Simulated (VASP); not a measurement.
Here is a VASP 6.6.1 calculation.

INCAR

```
SYSTEM = MgO
ALGO = Normal ; EDIFF = 1E-7
EDIFFG = -0.002 ; ENCUT = 840
GGA_COMPAT = .FALSE. ; IBRION = 2
ISIF = 3 ; ISMEAR = -1
LASPH = .TRUE. ; LCHARG = .FALSE.
LREAL = .FALSE. ; LWAVE = .FALSE.
NELM = 120 ; NELMIN = 4
NSW = 100 ; PREC = Accurate
SIGMA = 0.05
```

KPOINTS

```
k-points
0
G
  20 20 20
  0 0 0
```

File POSCAR:

```
MgO
1.0
    0.0000000000      2.1085000000      2.1085000000
    2.1085000000      0.0000000000      2.1085000000
    2.1085000000      2.1085000000      0.0000000000
Mg O
1 1
Direct
    0.0000000000      0.0000000000      0.0000000000
    0.5000000000      0.5000000000      0.5000000000
```

Potentials or basis: VASP PAW LDA potentials, release 64 (Mg_sv, O).

The run is started by

```sh
$ cat potpaw_LDA.64/Mg_sv/POTCAR potpaw_LDA.64/O/POTCAR > POTCAR
$ mpirun -np 1 vasp_std > vasp.out
```

(1) What does it give for the relaxed cell?

(2) What does it give for the band gap on the k mesh?

Results:

(1) a = 2.945 Å, b = 2.945 Å, c = 2.945 Å, α = 60.00°, β = 60.00°, γ = 60.00°.

(2) 5.00 eV.

Run time: the LDA cell relaxation behind this (2 atoms in its input) took 2 min of wall time on one MPI rank of Intel Xeon Platinum 8559C (Emerald Rapids). The host was shared with other jobs, which can slow a run.
